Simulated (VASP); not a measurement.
**GaN: single point with PBE**

Crystal: GaN.

```
Ga N
1.0
    -3.21843    0.00000    0.00000
    -1.60921   -2.78724    0.00000
    -2.81596   -1.62580   10.48606
Ga N
4 4
Direct
  0.24245 0.24245 0.15582
  0.95080 0.95080 0.65582
  0.13830 0.13830 0.90582
  0.42995 0.42995 0.40582
  0.84092 0.84092 0.84418
  0.13257 0.13257 0.34418
  0.61173 0.61173 0.09418
  0.32008 0.32008 0.59418
```

```json
{"Program": "VASP 6.6.1", "Task": "single point", "Functional": "PBE", "Potentials or basis": "VASP PAW PBE potentials, release 64 (Ga_d, N)", "Cutoff": "520 eV", "k mesh": "10 × 10 × 3", "Occupations": "gaussian, width 0.05 eV", "Spin": "no spin polarisation", "Dipole correction": "no", "Further INCAR settings": "ALGO = Normal; EDIFF = 1e-07; NBANDS = 46"}
```

| Quantity | Value |
| --- | --- |
| Pressure | -0.4 GPa |
| Largest force | 0.917 eV/Å |
| Band gap on the k mesh | 0.69 eV, direct |

Forces in eV/Å, atoms in the order of the input:
```
Ga  -0.287 -0.165  0.355
Ga  -0.069 -0.040 -0.407
Ga  -0.073 -0.042  0.165
Ga  -0.002 -0.001 -0.299
N   -0.387 -0.223 -0.547
N    0.057  0.033  0.347
N    0.781  0.451  0.167
N   -0.020 -0.012  0.219
```

Stress tensor (GPa, compression positive):
```
-2.23  1.97  2.78
 1.97 -4.50  1.60
 2.78  1.60  5.56
```

Levels at points of the mesh, in eV from the valence-band top:
```tsv
k point	band 32	band 33	band 34	band 35	band 36	band 37	band 38	band 39	band 40	band 41
(0.00, 0.00, 0.00)	-0.66	-0.63	-0.36	-0.31	0.00	0.69	3.11	3.62	3.89	7.03
(0.50, 0.00, 0.00)	-2.40	-2.16	-2.10	-1.36	-0.49	2.03	3.44	4.51	5.08	5.61
(0.50, 0.50, 0.00)	-2.37	-2.18	-2.04	-1.33	-0.91	2.15	3.42	4.49	4.85	5.98
```

It took 5.7 min on 1 thread of Intel(R) Xeon(R) Platinum 8375C CPU @ 2.90GHz (Ice Lake), with other jobs on the host, peak memory 0.38 GiB.

Expect the measured gap to be larger: semilocal functionals such as PBE lack the derivative discontinuity.
